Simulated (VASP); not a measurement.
# HPbNO4 (P2/m) in VASP: single point with PBE

Aim: the single point of HPbNO4 with PBE.

Program: VASP 6.6.1. These are calculated values, not measurements. Logs are shortened: lines on timing, memory, paths and dates and some standing lists are left out, and cuts for length are marked.

## 1. The cell of the first run

Symmetry: P2/m, No. 10, monoclinic system. The conventional cell has a = 4.262 Å, b = 3.210 Å, c = 5.224 Å, α = 90.00°, β = 93.73°, γ = 90.00°. H (site symmetry 2/m) has 2 O at 1.22 Å within 1.6 Å. Pb (site symmetry 2/m) has 6 O at 2.17 to 2.30 Å and 2 H at 2.61 Å within 2.9 Å. Within 2.5 Å of N (site symmetry 2/m) lie 6 O at 1.86 to 2.05 Å. O (site symmetry m) has 1 H at 1.22 Å within 1.6 Å. Within 2.5 Å of O (site symmetry m) lie 1 N at 1.86 Å and 2 Pb at 2.17 Å.

The cell was generated, and may not be a known phase.

## 2. Single point, PBE

INCAR

```
  PREC = Accurate
  ENCUT = 600
  EDIFF = 1E-6
  ISMEAR = 0
  SIGMA = 0.2
  LREAL = F
  LASPH = T
  NELM = 120
  ALGO = Normal
  ISIF = 2
  LWAVE = F
  LCHARG = T
  GGA = PE
  LELF = T
  LVHAR = T
  NBANDS = 31
  GGA_COMPAT = F
```

KPOINTS

```
Automatic mesh
0
Gamma
  3 5 3
```

POSCAR

```
HPbNO4
1.0
    5.2164680979      0.0000000000      0.2888040918
    0.0000000000      3.2100993488      0.0000000000
    0.0415511420      0.0000000000      4.2620711821
H Pb N O
1 1 1 4
Direct
    0.0000000000      0.0000000000      0.5000000000
    0.5000000000      0.0000000000      0.5000000000
    0.0000000000      0.5000000000      0.0000000000
    0.8767655162      0.0000000000      0.7526990072
    0.6856837150      0.5000000000      0.2291055514
    0.3143162850      0.5000000000      0.7708944486
    0.1232344838      0.0000000000      0.2473009928
```

Potentials or basis: VASP PAW PBE potentials, release 64 (H, Pb_d, N, O).

On the command line:

```console
> cat potpaw_PBE.64/H/POTCAR potpaw_PBE.64/Pb_d/POTCAR potpaw_PBE.64/N/POTCAR potpaw_PBE.64/O/POTCAR > POTCAR
> mpirun -np 1 vasp_std > vasp.out
```

OUTCAR:

```text
PREC = Accurate
   ENCUT = 600
   EDIFF = 1E-6
   ISMEAR = 0
   LREAL = F
   LASPH = T
   NELM = 120
   ISIF = 2
   GGA = PE

 ion  position               nearest neighbor table
   1  0.000  0.000  0.500-   4 1.22   7 1.22
   2  0.500  0.000  0.500-   5 2.17   6 2.17   5 2.17   6 2.17   4 2.30   7 2.30
   3  0.000  0.500  0.000-   5 1.86   6 1.86
   4  0.877  0.000  0.753-   1 1.22   2 2.30
   5  0.686  0.500  0.229-   3 1.86   2 2.17   2 2.17
   6  0.314  0.500  0.771-   3 1.86   2 2.17   2 2.17
   7  0.123  0.000  0.247-   1 1.22   2 2.30

  LATTYP: Found a simple monoclinic cell.
 ALAT       =     4.2622737194
 B/A-ratio  =     0.7531424681
 C/A-ratio  =     1.2257440482
 COS(beta)  =    -0.0650103120

  Lattice vectors:

 A1 = (   0.0415511420,   0.0000000000,   4.2620711821)
 A2 = (   0.0000000000,   3.2100993488,   0.0000000000)
 A3 = (  -5.2164680979,   0.0000000000,  -0.2888040918)

Analysis of symmetry for initial positions (statically):
=====================================================================
 Subroutine PRICEL returns:
 Original cell was already a primitive cell.

 Routine SETGRP: Setting up the symmetry group for a
 simple monoclinic supercell.

 Subroutine GETGRP returns: Found  4 space group operations
 (whereof  4 operations were pure point group operations)
 out of a pool of  4 trial point group operations.

The static configuration has the point symmetry C_2h.

Analysis of symmetry for dynamics (positions and initial velocities):
=====================================================================
 Subroutine PRICEL returns:
 Original cell was already a primitive cell.

 Routine SETGRP: Setting up the symmetry group for a
 simple monoclinic supercell.

 Subroutine GETGRP returns: Found  4 space group operations
 (whereof  4 operations were pure point group operations)
 out of a pool of  4 trial point group operations.

The dynamic configuration has the point symmetry C_2h.

 Subroutine INISYM returns: Found  4 space group operations
 (whereof  4 operations are pure point group operations),
 and found     1 'primitive' translations

----------------------------------------------------------------------------------------

                                     Primitive cell

  volume of cell :      71.3315

  direct lattice vectors                    reciprocal lattice vectors
     5.216468098  0.000000000  0.288804092     0.191804113  0.000000000 -0.001869908
     0.000000000  3.210099349  0.000000000     0.000000000  0.311516838  0.000000000
     0.041551142  0.000000000  4.262071182    -0.012996923  0.000000000  0.234754417

  length of vectors
     5.224456644  3.210099349  4.262273719     0.191813228  0.311516838  0.235113922

  position of ions in fractional coordinates (direct lattice)
     0.000000000  0.000000000  0.500000000
     0.500000000  0.000000000  0.500000000
     0.000000000  0.500000000  0.000000000
     0.876765516  0.000000000  0.752699007
     0.685683715  0.500000000  0.229105551
     0.314316285  0.500000000  0.770894449
     0.123234484  0.000000000  0.247300993

  ion indices of the primitive-cell ions
   primitive index   ion index
                 1           1
                 2           2
                 3           3
                 4           4
                 5           5
                 6           6
                 7           7

----------------------------------------------------------------------------------------

 KPOINTS: Automatic mesh

Automatic generation of k-mesh.
 Grid dimensions read from file:
 generate k-points for:    3    5    3

 Generating k-lattice:

  Cartesian coordinates                     Fractional coordinates (reciprocal lattice)
     0.063934704  0.000000000 -0.000623303     0.333333333  0.000000000  0.000000000
     0.000000000  0.062303368  0.000000000     0.000000000  0.200000000  0.000000000
    -0.004332308  0.000000000  0.078251472     0.000000000  0.000000000  0.333333333

  Length of vectors
     0.063937743  0.062303368  0.078371307

  Shift w.r.t. Gamma in fractional coordinates (k-lattice)
     0.000000000  0.000000000  0.000000000

 Subroutine IBZKPT returns following result:
 ===========================================

 Found     15 irreducible k-points:

 Following reciprocal coordinates:
            Coordinates               Weight
  0.000000  0.000000  0.000000      1.000000
  0.333333  0.000000  0.000000      2.000000
  0.000000  0.200000  0.000000      2.000000
  0.333333  0.200000  0.000000      4.000000
  0.000000  0.400000  0.000000      2.000000
  0.333333  0.400000  0.000000      4.000000
  0.000000  0.000000  0.333333      2.000000
  0.333333  0.000000  0.333333      2.000000
 -0.333333  0.000000  0.333333      2.000000
  0.000000  0.200000  0.333333      4.000000
  0.333333  0.200000  0.333333      4.000000
 -0.333333  0.200000  0.333333      4.000000
  0.000000  0.400000  0.333333      4.000000
  0.333333  0.400000  0.333333      4.000000
 -0.333333  0.400000  0.333333      4.000000
   k-points           NKPTS =     15   k-points in BZ     NKDIM =     15   number of bands    NBANDS=     31
   number of dos      NEDOS =    301   number of ions     NIONS =      7
   total plane-waves  NPLWV =  42336
   dimension x,y,z NGX =    42 NGY =   28 NGZ =   36
   dimension x,y,z NGXF=    84 NGYF=   56 NGZF=   72
   ions per type =               1   1   1   4
   NGX,Y,Z   is equivalent  to a cutoff of  13.36, 14.50, 14.04 a.u.
   NGXF,Y,Z  is equivalent  to a cutoff of  26.73, 29.00, 28.08 a.u.
 SYSTEM =  unknown system
   PREC   = accura    normal or accurate (medium, high low for compatibility)
   ISTART =      0    job   : 0-new  1-cont  2-samecut
   ICHARG =      2    charge: 1-file 2-atom 10-const
   ISPIN  =      1    spin polarized calculation?
   LNONCOLLINEAR =      F non collinear calculations
   LSORBIT =      F    spin-orbit coupling
   LASPH  =      T    aspherical Exc in radial PAW
   ENCUT  =  600.0 eV  44.10 Ry    6.64 a.u.  10.43  6.41  8.51*2*pi/ulx,y,z
   NELM   =    120;   NELMIN=  2; NELMDL= -5     # of ELM steps
   EDIFF  = 0.1E-05   stopping-criterion for ELM
   LREAL  =      F    real-space projection
   EDIFFG = 0.1E-04   stopping-criterion for IOM
   NSW    =      0    number of steps for IOM
   IBRION =     -1    ionic relax: 0-MD 1-quasi-New 2-CG
   NFREE  =      0    steps in history (QN), initial steepest desc. (CG)
   ISIF   =      2    stress and relaxation
   ISYM   =      2    0-nonsym 1-usesym 2-fastsym
   POTIM  = 0.5000    time-step for ionic-motion
   TEBEG  =    0.0;   TEEND  =   0.0 temperature during run
   PSTRESS=    0.0 pullay stress
   NELECT =      44.0000    total number of electrons
   NUPDOWN=      -1.0000    fix difference up-down
   EMIN   =  10.00;   EMAX   =-10.00  energy-range for DOS
   EFERMI =   0.00;   METHOD = LEGACY
   ISMEAR =     0;   SIGMA  =   0.20  broadening in eV -4-tet -1-fermi 0-gaus
   EFERMI_NEDOS =   21; number of points for ismear=-14 and -15
   IALGO  =     38    algorithm
   IMIX   =      4    mixing-type and parameters
     AMIX     =   0.40;   BMIX     =  1.00
     AMIX_MAG =   1.60;   BMIX_MAG =  1.00
  volume/ion in A,a.u.               =      10.19        68.77
  Fermi-wavevector in a.u.,A,eV,Ry     =   1.393580  2.633485 26.423409  1.942066
  Thomas-Fermi vector in A             =   2.517213
   LORBIT       =      0    0 simple, 1 ext, 2 COOP (PROOUT), +10 PAW based schemes
   GGA     = PE    functional components
   LHFCALC =     F    Hartree Fock is set to
   AEXX    =    0.0000 exact exchange contribution
   IVDW    =     0    specifies the selected vdW correction
   LEPSILON=     F    determine dielectric tensor
   LRPA    =     F    only Hartree local field effects (RPA)
 non-spin polarized calculation
 Gauss-broadening in eV      SIGMA  =   0.20
  energy-cutoff  :      600.00
  volume of cell :       71.33
 maximum number of plane-waves:      2396
 NGX is ok and might be reduce to    42

 number of electron      44.0000000 magnetization

 Free energy of the ion-electron system (eV)
  ---------------------------------------------------
  ext. energy  EPLUGINS =         0.00000000
  ---------------------------------------------------
  free energy    TOTEN  =       -32.47076056 eV

  energy without entropy =      -32.46958784  energy(sigma->0) =      -32.47017420

 E-fermi :   3.5686     XC(G=0): -10.8700

 val. band max:        3.1958974065   @ k =   0.0000   0.4000   0.3333
 cond. band min:       3.8570887391   @ k =   0.0000   0.0000   0.0000
 fundamental gap:      0.6611913325
 Fermi energy:         3.5686042584

 k-point     1 :       0.0000    0.0000    0.0000
  band No.  band energies     occupation
      1     -16.0415      2.00000
      2     -14.7002      2.00000
      3     -13.6487      2.00000
      4     -13.0630      2.00000
      5     -12.4008      2.00000
      6     -12.3295      2.00000
[... 23 lines left out ...]
     30      15.4048      0.00000
     31      15.4980      0.00000

 k-point     2 :       0.3333    0.0000    0.0000
  band No.  band energies     occupation
      1     -15.8045      2.00000
      2     -14.9357      2.00000
      3     -13.6663      2.00000
      4     -13.2808      2.00000
      5     -12.3843      2.00000
      6     -12.3301      2.00000
[... 23 lines left out ...]
     30      15.3086      0.00000
     31      15.8986      0.00000

 k-point     3 :       0.0000    0.2000    0.0000
  band No.  band energies     occupation
      1     -15.7477      2.00000
      2     -14.5269      2.00000
      3     -14.2748      2.00000
      4     -13.0211      2.00000
      5     -12.2766      2.00000
      6     -12.1516      2.00000
[... 23 lines left out ...]
     30      14.3844      0.00000
     31      16.2169      0.00000

 k-point     4 :       0.3333    0.2000    0.0000
  band No.  band energies     occupation
      1     -15.5707      2.00000
      2     -14.6646      2.00000
      3     -14.1251      2.00000
      4     -13.4478      2.00000
      5     -12.2586      2.00000
      6     -12.1549      2.00000
[... 23 lines left out ...]
     30      15.1921      0.00000
     31      15.9214      0.00000

 k-point     5 :       0.0000    0.4000    0.0000
  band No.  band energies     occupation
      1     -15.1151      2.00000
      2     -14.8539      2.00000
      3     -14.3020      2.00000
      4     -12.8892      2.00000
      5     -12.2707      2.00000
      6     -12.1517      2.00000
[... 23 lines left out ...]
     30      14.7056      0.00000
     31      15.8054      0.00000
[... 236 lines left out ...]
     30      15.4168      0.00000
     31      16.4644      0.00000

 k-point    13 :       0.0000    0.4000    0.3333
  band No.  band energies     occupation
      1     -15.1142      2.00000
      2     -14.7404      2.00000
      3     -14.0206      2.00000
      4     -13.2943      2.00000
      5     -12.2772      2.00000
      6     -12.1410      2.00000
[... 23 lines left out ...]
     30      15.6466      0.00000
     31      15.9445      0.00000

 k-point    14 :       0.3333    0.4000    0.3333
  band No.  band energies     occupation
      1     -14.9395      2.00000
      2     -14.6042      2.00000
      3     -14.2687      2.00000
      4     -13.5904      2.00000
      5     -12.2797      2.00000
      6     -12.1213      2.00000
[... 23 lines left out ...]
     30      15.6057      0.00000
     31      15.9096      0.00000

 k-point    15 :      -0.3333    0.4000    0.3333
  band No.  band energies     occupation
      1     -15.1100      2.00000
      2     -14.5776      2.00000
      3     -14.0072      2.00000
      4     -13.5077      2.00000
      5     -12.2800      2.00000
      6     -12.1180      2.00000
[... 23 lines left out ...]
     30      15.7804      0.00000
     31      15.9213      0.00000

------------------------ aborting loop because EDIFF is reached ----------------------------------------

  FORCE on cell =-STRESS in cart. coord.  units (eV):
  Direction    XX          YY          ZZ          XY          YZ          ZX
  --------------------------------------------------------------------------------------
  -------------------------------------------------------------------------------------
  Total        0.2112126      0.0946835     -0.2645012      0.0000000      0.0000000      0.0130711
  in kB        4.7440485      2.1266881     -5.9409656      0.0000000      0.0000000      0.2935891
  external PRESSURE =       0.3099236 kB  Pullay stress =       0.0000000 kB

 VOLUME and BASIS-vectors are now :
 -----------------------------------------------------------------------------
  energy-cutoff  :      600.00
  volume of cell :       71.33
      direct lattice vectors                 reciprocal lattice vectors
     5.216468098  0.000000000  0.288804092     0.191804113  0.000000000 -0.001869908
     0.000000000  3.210099349  0.000000000     0.000000000  0.311516838  0.000000000
     0.041551142  0.000000000  4.262071182    -0.012996923  0.000000000  0.234754417

 POSITION                                       TOTAL-FORCE (eV/Angst)
 -----------------------------------------------------------------------------------
      0.02078      0.00000      2.13104        -0.000000      0.000000      0.000000
      2.62901      0.00000      2.27544         0.000000      0.000000      0.000000
      0.00000      1.60505      0.00000         0.000000      0.000000      0.000000
      4.60489      0.00000      3.46127         0.015583      0.000000      0.035219
      3.58637      1.60505      1.17449         0.004838      0.000000     -0.002772
      1.67165      1.60505      3.37638        -0.004838     -0.000000      0.002772
      0.65312      0.00000      1.08961        -0.015583      0.000000     -0.035219
 -----------------------------------------------------------------------------------
    total drift:                                0.000000      0.000000      0.000000

  FREE ENERGIE OF THE ION-ELECTRON SYSTEM (eV)
  ---------------------------------------------------
  free  energy   TOTEN  =       -32.4707605619 eV

  energy  without entropy=      -32.4695878418  energy(sigma->0) =      -32.47017420
```

It took 61 s on 1 thread of Intel Xeon 8481C, shared host; peak memory 0.21 GiB.

Results:

| Quantity | Value |
| --- | --- |
| Free energy | -32.4708 eV |
| Pressure | 0.0 GPa |
| Largest force | 0.039 eV/Å |
| Band gap on the k mesh | 0.66 eV (least direct gap 0.79 eV) |

Forces on the atoms (eV/Å):
```
H    0.000  0.000  0.000
Pb   0.000  0.000  0.000
N    0.000  0.000  0.000
O    0.016  0.000  0.035
O    0.005  0.000 -0.003
O   -0.005  0.000  0.003
O   -0.016  0.000 -0.035
```

Levels at points of the mesh, in eV from the valence-band top:
| k point | band 18 | band 19 | band 20 | band 21 | band 22 | band 23 | band 24 | band 25 | band 26 | band 27 |
| --- | --- | --- | --- | --- | --- | --- | --- | --- | --- | --- |
| (0.00, 0.00, 0.00) | -1.00 | -0.91 | -0.79 | -0.52 | -0.13 | 0.66 | 2.15 | 2.35 | 3.48 | 7.46 |

Caveat: the k points lie up to 0.49 Å⁻¹ apart; spin-orbit coupling is left out, which moves the levels of the heavy elements. A k mesh can miss the band edges.
